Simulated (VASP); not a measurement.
C: relaxation of the atoms with PBEsol

C:

```
C
1.0
    -0.00711    1.74307    1.74307
     1.74307   -0.00711    1.74307
     1.74307    1.74307   -0.00711
C
2
Direct
  0.00023 0.00023 0.00023
  0.24977 0.24977 0.24977
```

This cell differs from its parent crystal: strained cell.

| Quantity | Value |
| --- | --- |
| Program | VASP 6.6.1 |
| Task | relaxation of the atoms |
| Functional | PBEsol |
| Potentials or basis | VASP PAW PBE potentials, release 64 (C) |
| Cutoff | 520 eV |
| k mesh | 9 × 9 × 9 |
| Occupations | gaussian, width 0.02 eV |
| Spin | no spin polarisation |
| Dipole correction | no |
| Further INCAR settings | ALGO = Normal; EDIFF = 1e-07; IBRION = 2; EDIFFG = -0.002; NSW = 60 |

* Energy gained by relaxing: 0.2 meV/atom
* Ionic steps: 3
* Pressure after relaxing: 26.9 GPa
* Band gap on the k mesh: 4.16 eV (least direct gap 5.63 eV)

Stress tensor (GPa, compression positive):
```
26.88  2.62  2.62
 2.62 26.88  2.62
 2.62  2.62 26.88
```

The path:
```tsv
step	energy change (eV)	largest force (eV/Å)	pressure (GPa)
1	0.0000	0.1711	26.91
2	0.0029	0.5199	26.88
3	-0.0003	0.0001	26.88
```

Final structure:
```cif
data_structure
_symmetry_space_group_name_H-M 'P 1'
_symmetry_Int_Tables_number 1
_cell_length_a 2.4651
_cell_length_b 2.4651
_cell_length_c 2.4651
_cell_angle_alpha 60.270
_cell_angle_beta 60.270
_cell_angle_gamma 60.270
_cell_volume 10.66
loop_
_atom_site_label
_atom_site_type_symbol
_atom_site_fract_x
_atom_site_fract_y
_atom_site_fract_z
_atom_site_occupancy
C1 C 0.99990 0.99990 0.99990 1
C2 C 0.25010 0.25010 0.25010 1
```

Levels at points of the mesh, in eV from the valence-band top:
| k point | band 1 | band 2 | band 3 | band 4 | band 5 | band 6 | band 7 | band 8 |
| --- | --- | --- | --- | --- | --- | --- | --- | --- |
| (0.00, 0.00, 0.00) | -22.41 | -0.04 | -0.04 | 0.00 | 5.63 | 5.63 | 5.80 | 14.80 |

It took 21 s on 1 thread of Intel Xeon 8259CL, with other jobs on the host, peak memory 0.11 GiB.

Caveat: the cell differs from its parent crystal (strained cell); the PAW data sets were made with another functional, which shifts forces and pressure a little. A k mesh can miss the band edges.
